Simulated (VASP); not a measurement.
Input of a VASP 6.6.1 run:

The input INCAR:

```
PREC     = Accurate       # precision mode
ENCUT    = 500            # plane-wave cutoff, eV
EDIFF    = 1E-6           # SCF threshold, eV
ISMEAR   = 1              # smearing method
SIGMA    = 0.05           # smearing width, eV
LREAL    = False          # projectors in reciprocal space
LASPH    = True           # aspherical terms in the spheres
NELM     = 120            # most SCF steps
ALGO     = Normal         # electronic algorithm
ISIF     = 2              # what is computed and relaxed
LWAVE    = False          # write WAVECAR
LCHARG   = True           # write CHGCAR
GGA      = PS             # functional
LELF     = True           # ELF
LVHAR    = True         
NBANDS   = 13             # bands
GGA_COMPAT= False
```

File KPOINTS:

```
Automatic mesh
0
Gamma
  9 9 9
```

POSCAR

```
W
1.0
   -1.5767153200      1.5767153200      1.5767153200
    1.5767153200     -1.5767153200      1.5767153200
    1.5767153200      1.5767153200     -1.5767153200
W
1
Direct
    0.0000000000      0.0000000000      0.0000000000
```

Potentials or basis: VASP PAW PBE potentials, release 64 (W_sv).

The run is started by

```sh
$ cat potpaw_PBE.64/W_sv/POTCAR > POTCAR
$ mpirun -np 1 vasp_std > vasp.out
```

(1) Estimate the band gap on the k mesh.

(2) Predict the pressure.

Answers

(1) zero (bands 7 and 8 overlap by 5.33 eV).

(2) 0.7 GPa.

Caveat: the PAW data sets were made with another functional, which shifts forces and pressure a little; spin-orbit coupling is left out, which moves the levels of the heavy elements.

The PBEsol single point behind this took 8.3 s on one MPI rank of Intel Xeon 8481C. The host was shared, so the time is rough.
